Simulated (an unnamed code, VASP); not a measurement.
**One calculation of LiTaO2, two programs**

Contents of INCAR:

```
SYSTEM = LiTaO2
ALGO = Normal
EDIFF = 1E-6
ENCUT = 750
GGA = PE
GGA_COMPAT = .FALSE.
ISIF = 2
ISMEAR = 0
ISPIN = 2
LASPH = .TRUE.
LCHARG = .TRUE.
LELF = .TRUE.
LMAXMIX = 4
LORBIT = 11
LREAL = .FALSE.
LVHAR = .TRUE.
LWAVE = .FALSE.
MAGMOM = 0 0 1 1 0 0 0 0
NBANDS = 40
NELM = 200
PREC = Accurate
SIGMA = 0.1
```

Contents of KPOINTS:

```
k-points
0
G
  6 6 2
  0 0 0
```

Contents of POSCAR:

```
LiTaO2
1.0
    3.1049135492      0.0000000000      0.0000000000
    0.0000000000      3.1049135492      0.0000000000
    0.0000000000      0.0000000000      8.1810013551
Li Ta O
2 2 4
Direct
    0.5000000000      0.5000000000      0.5000000000
    0.0000000000      0.0000000000      0.5000000000
    0.5000000000      0.0000000000      0.8629064055
    0.0000000000      0.5000000000      0.1370935945
    0.5000000000      0.0000000000      0.6281118527
    0.0000000000      0.5000000000      0.3718881473
    0.0000000000      0.5000000000      0.8265082888
    0.5000000000      0.0000000000      0.1734917112
```

Input for the unnamed code:

```yaml
crystal:
  lattice:
    - [3.1049135492, 0.0, 0.0]
    - [0.0, 3.1049135492, 0.0]
    - [0.0, 0.0, 8.1810013551]
  atoms:
    - { symbol: Li, position: [0.5, 0.5, 0.5] }
    - { symbol: Li, position: [0.0, 0.0, 0.5] }
    - { symbol: Ta, position: [0.5, 0.0, 0.8629064055], spin: 1.0 }
    - { symbol: Ta, position: [0.0, 0.5, 0.1370935945], spin: 1.0 }
    - { symbol: O, position: [0.5, 0.0, 0.6281118527] }
    - { symbol: O, position: [0.0, 0.5, 0.3718881473] }
    - { symbol: O, position: [0.0, 0.5, 0.8265082888] }
    - { symbol: O, position: [0.5, 0.0, 0.1734917112] }
basis:
  ecutwfc: 420
kpoints:
  mp_grid: { grid: [6, 6, 2] }
hamiltonian:
  xc: pbe
scf:
  occupations: { method: gaussian, width: 0.1 }
  lower_state_search: "off"
output:
  forces: true
  stress: true
  eigenvalues: true
  populations: true
magnetization:
  spin_polarized: true
```

Change from the starting cell: species swapped into the LiBiO2 type (P4/nmm, No. 129).

Alike in both runs: task single point; functional PBE; k mesh 6 × 6 × 2; occupations gaussian, width 0.1 eV; collinear spin.

|  | VASP | unnamed code |
| --- | --- | --- |
| version | VASP 6.6.1 | unnamed code |
| potentials or method | VASP PAW PBE potentials, release 64 (Li_sv, Ta_pv, O), cutoff 750 eV | scalar-relativistic, plane waves, PAW |
| valence electrons in the cell | 52 | 56 |

The unnamed code gave:

* gap on the k mesh at the Fermi level (eV): none
* pressure (GPa): -0.3
* traceless stress, the component that is largest in VASP (GPa): -0.04
* rms of the force components (eV/Å): 0.002
* net moment per atom (μB): 0.00

**Question.** Estimate VASP's values.

**Answer.** gap on the k mesh at the Fermi level (eV): none; pressure (GPa): 0.2; traceless stress, the component that is largest in VASP (GPa): 0.38; rms of the force components (eV/Å): 0.037; net moment per atom (μB): 0.00.

Atom by atom the forces differ by 0.037 eV/Å (rms over components). A gap of «none» marks a metal or a gap that the smearing closes. The functional is the same, so the differences come from potentials, cutoffs and numerics. VASP's potentials hold 52 valence electrons a cell and the unnamed code's 56, so a difference there can come from the potentials and not from the codes. The unnamed code's warnings: seeded moment not kept.

The k mesh is coarse, so the values compare programs but aren't converged. Spin-orbit coupling is off throughout.

How long it took:

|  | unnamed code | VASP |
| --- | --- | --- |
| wall time | 18 s | not given |
| run on | 1 thread | 1 core |
| processor | Intel Xeon Platinum 8259CL (Skylake/Cascade Lake) | virtual AMD Turin |
| launch command | `dft run input.yaml --threads 1 --pin off --max-ram 2560MiB --backend cpu --events-out ev --progress --plain --runs-dir out` | `mpirun -np 1 vasp_std > vasp.out` |

Each run was timed once on a shared host, so it is rough. A run may also have computed things that aren't shown. The unnamed code was a development build.
